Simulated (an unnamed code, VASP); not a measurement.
# ZnO in VASP and in the unnamed code

```
Zn O
1.0
     0.04068    2.16944    2.16944
     2.21012    0.00000    2.21012
     2.16944    2.16944    0.04068
Zn O
1 1
Direct
  0.00000 0.00000 0.00000
  0.50000 0.50000 0.50000
```

Change from the starting cell: strain +0.0375 x Voigt [0, 0, 0, 0, 1, 0], atoms carried along.

Alike in both runs: task single point; functional LDA; k mesh 12 × 12 × 12; occupations gaussian, width 0.05 eV; no spin polarisation.

|  | VASP | unnamed code |
| --- | --- | --- |
| version | VASP 6.6.1 | unnamed code |
| potentials or method | VASP PAW LDA potentials, release 64 (Zn, O_h) | scalar-relativistic, plane waves, PAW |
| plane-wave cutoff (eV) | 1340 | 420 |
| valence electrons in the cell | 18 | 18 |

The unnamed code gave:

| Item | Value |
| --- | --- |
| gap on the k mesh at the Fermi level (eV) | 0.64 |
| least direct gap on the mesh (eV) | 1.75 |
| pressure (GPa) | -15.0 |
| traceless stress, the component that is largest in VASP (GPa) | -3.29 |

**Question.** Which values does VASP return?

**Answer.** gap on the k mesh at the Fermi level (eV): 0.64; least direct gap on the mesh (eV): 1.75; pressure (GPa): -14.2; traceless stress, the component that is largest in VASP (GPa): -3.27.

LDA's correlation is that of Perdew and Zunger in VASP and of Perdew and Wang (1992) in the unnamed code.
